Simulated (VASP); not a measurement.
V: single point with PBE+D3(BJ)

The system is V.

```
CELL_PARAMETERS angstrom
-1.47917 1.47917 1.47917
1.47917 -1.47917 1.47917
1.47917 1.47917 -1.47917
ATOMIC_POSITIONS crystal
V 0.00000 0.00000 0.00000
```

* Program: VASP 6.6.1
* Task: single point
* Functional: PBE
* Dispersion: D3(BJ)
* Potentials or basis: VASP PAW PBE potentials, release 64 (V_sv)
* Cutoff: 500 eV
* k mesh: 10 × 10 × 10
* Occupations: gaussian, width 0.1 eV
* Spin: no spin polarisation
* Dipole correction: no
* Further INCAR settings: ALGO = Normal; EDIFF = 1e-06; NBANDS = 12

* Pressure: -0.1 GPa
* Band gap on the k mesh: zero (an odd number of electrons rules out a gap without spin polarisation)
* Dispersion energy per atom: -0.708 eV

Levels at points of the mesh, in eV from the Fermi level:
```tsv
k point	band 4	band 5	band 6	band 7	band 8	band 9
(0.00, 0.00, 0.00)	-36.95	-6.66	0.39	0.39	0.39	2.50
(0.50, 0.00, 0.00)	-36.96	-3.32	-1.23	1.79	2.51	2.89
(0.50, 0.50, 0.50)	-37.64	-3.19	-3.19	3.88	3.88	3.88
```

It took 7.8 s on 1 thread of Intel Xeon 8481C, on a shared host, peak memory 0.13 GiB.
